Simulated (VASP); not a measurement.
Set up this calculation in VASP 6.6.1, as the native input.

| Quantity | Value |
| --- | --- |
| Task | single point |
| Functional | PBE |
| Potentials or basis | VASP PAW PBE potentials, release 64 (Zn) |
| Cutoff | 400 eV |
| k mesh | 10 × 10 × 10 |
| Occupations | gaussian, width 0.1 eV |
| Spin | no spin polarisation |
| Dipole correction | no |
| Further INCAR settings | ALGO = Normal; EDIFF = 1e-06; NBANDS = 25 |

The structure of Zn lies in POSCAR:

```
Zn
1.0
    0.0000000000      3.1563880400      3.1563880400
    3.1563880400      0.0000000000      3.1563880400
    3.1563880400      3.1563880400      0.0000000000
Zn
3
Direct
    0.2500000000      0.2500000000      0.2500000000
    0.7500000000      0.7500000000      0.7500000000
    0.5000000000      0.5000000000      0.5000000000
```

These files were run (other wordings do the same):

INCAR

```
SYSTEM = Zn
  ALGO = Normal
  EDIFF = 1E-6
  ENCUT = 400
  GGA = PE
  GGA_COMPAT = .FALSE.
  ISIF = 2
  ISMEAR = 0
  LASPH = .TRUE.
  LCHARG = .FALSE.
  LREAL = .FALSE.
  LWAVE = .FALSE.
  NBANDS = 25
  NELM = 120
  PREC = Accurate
  SIGMA = 0.1
```

KPOINTS

```
k-points
0
G
  10 10 10
  0 0 0
```

Potentials or basis: VASP PAW PBE potentials, release 64 (Zn).

Launch:

```sh
$ cat potpaw_PBE.64/Zn/POTCAR > POTCAR
$ mpirun -np 1 vasp_std > vasp.out
```

Results of the run:

* Pressure: -6.8 GPa
* Band gap on the k mesh: zero (band 18 reaches 4.19 eV, above the bottom of band 19 at -0.46 eV)

Wall time 24 s on 1 thread of Intel(R) Xeon(R) 6975P-C (Granite Rapids) (shared host), peak memory 0.18 GiB.
